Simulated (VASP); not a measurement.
The system is W.

```
W
1.0
     2.74070    0.00000    0.00000
    -0.91357    2.58396    0.00000
    -0.91357   -1.29198    2.23777
W
1
Direct
  0.00000 0.00000 0.00000
```

| Item | Value |
| --- | --- |
| Program | VASP 6.6.1 |
| Task | relaxation of cell and atoms |
| Functional | PBE |
| Potentials or basis | VASP PAW PBE potentials, release 64 (W_sv) |
| Cutoff | 500 eV |
| k mesh | 13 × 13 × 13 |
| Occupations | fermi-dirac, width 0.05 eV |
| Spin | no spin polarisation |

At the start: pressure 5.9 GPa; volume 15.85 Å³/atom.

Q: How do energy, volume and symmetry change on relaxing?

A: Over 4 steps the energy falls by 5.4 meV/atom and the volume is 16.15 Å³/atom (+1.9 %); space group Im-3m (No. 229, to 0.1 Å) before and after.

The path:
| step | energy change (eV) | largest force (eV/Å) | pressure (GPa) | volume (Å³) |
| --- | --- | --- | --- | --- |
| 1 | 0.0000 | 0.0000 | 5.94 | 15.85 |
| 2 | 0.0571 | 0.0000 | -17.34 | 17.23 |
| 3 | -0.0054 | 0.0000 | -0.16 | 16.15 |
| 4 | -0.0054 | 0.0000 | 0.00 | 16.15 |

Final structure:
```cif
data_structure
_symmetry_space_group_name_H-M 'P 1'
_symmetry_Int_Tables_number 1
_cell_length_a 2.7578
_cell_length_b 2.7578
_cell_length_c 2.7578
_cell_angle_alpha 109.471
_cell_angle_beta 109.471
_cell_angle_gamma 109.471
_cell_volume 16.15
loop_
_atom_site_label
_atom_site_type_symbol
_atom_site_fract_x
_atom_site_fract_y
_atom_site_fract_z
_atom_site_occupancy
W1 W 0.00000 0.00000 0.00000 1
```

Time and hardware: the PBE cell relaxation behind this took 37 s of wall time on one MPI rank of Intel Xeon (Emerald Rapids). Launch command: `mpirun -np 1 vasp_std > vasp.out`. The host was shared with other jobs.
